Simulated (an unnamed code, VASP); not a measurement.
Two plane-wave programs on Al2InAs3

Contents of INCAR:

```
SYSTEM = Al2InAs3
PREC = Accurate ; ENCUT = 520
EDIFF = 1E-6 ; ISMEAR = 0
SIGMA = 0.1 ; LREAL = .FALSE.
LASPH = .TRUE. ; NELM = 100
ALGO = Normal ; ISIF = 2
LWAVE = .FALSE. ; LCHARG = .FALSE.
GGA = PE ; NBANDS = 26
```

File KPOINTS:

```
regular mesh
0
G
  6 6 6
  0 0 0
```

POSCAR

```
Al2InAs3
1.0
   -1.9629459000      1.9629459000      8.3280741300
    1.9629459000     -1.9629459000      8.3280741300
    1.9629459000      1.9629459000     -8.3280741300
Al In As
2 1 3
Direct
    0.8333333300      0.8333333300      0.0000000000
    0.1666666700      0.1666666700      0.0000000000
    0.5000000000      0.5000000000      0.0000000000
    0.4166666700      0.9166666700      0.5000000000
    0.0833333300      0.5833333300      0.5000000000
    0.7500000000      0.2500000000      0.5000000000
```

Input for the unnamed code:

```yaml
crystal:
  lattice:
    - [-1.9629459, 1.9629459, 8.32807413]
    - [1.9629459, -1.9629459, 8.32807413]
    - [1.9629459, 1.9629459, -8.32807413]
  atoms:
    - { symbol: Al, position: [0.83333333, 0.83333333, 0.0] }
    - { symbol: Al, position: [0.16666667, 0.16666667, 0.0] }
    - { symbol: In, position: [0.5, 0.5, 0.0] }
    - { symbol: As, position: [0.41666667, 0.91666667, 0.5] }
    - { symbol: As, position: [0.08333333, 0.58333333, 0.5] }
    - { symbol: As, position: [0.75, 0.25, 0.5] }
basis:
  ecutwfc: 420
kpoints:
  mp_grid: { grid: [6, 6, 6] }
hamiltonian:
  xc: pbe
scf:
  occupations: { method: gaussian, width: 0.1 }
  lower_state_search: "off"
output:
  forces: true
  stress: true
  eigenvalues: true
```

Alike in both runs: task single point; functional PBE; k mesh 6 × 6 × 6; occupations gaussian, width 0.1 eV; no spin polarisation.

|  | VASP | unnamed code |
| --- | --- | --- |
| version | VASP 6.6.1 | unnamed code |
| potentials or method | VASP PAW PBE potentials, release 64 (Al, In_d, As) | scalar-relativistic, plane waves, PAW |
| plane-wave cutoff (eV) | 520 | 420 |
| valence electrons in the cell | 34 | 64 |

```tsv
	VASP	unnamed code	unnamed code less VASP
gap on the k mesh at the Fermi level (eV)	1.19	1.20	+0.013
least direct gap on the mesh (eV)	1.57	1.59	+0.012
pressure (GPa)	16.5	16.2	-0.24
traceless stress, the component that is largest in VASP (GPa)	-0.17	-0.17	+0.003
rms of the force components (eV/Å)	0.777	0.778	+0.0007
```

Atom by atom the forces differ by 0.001 eV/Å (rms over components). VASP's potentials hold 34 valence electrons a cell and the unnamed code's 64, so a difference there can come from the potentials and not from the codes.

How long it took:

|  | unnamed code | VASP |
| --- | --- | --- |
| wall time | 4.9 s | not given |
| run on | 1 thread | 1 core |
| processor | AMD EPYC 9R45 (Zen 5) | AMD EPYC 9R45 (Zen 5) |
| launch command | `dft run input.yaml --threads 1 --pin off --max-ram 2560MiB --backend cpu --events-out ev --progress --plain --runs-dir out` | `mpirun -np 1 vasp_std > vasp.out` |

Each run was timed once on a shared host, so it is rough. A run may also have computed things that aren't shown. The unnamed code was a development build. These times show the scale of the cost.
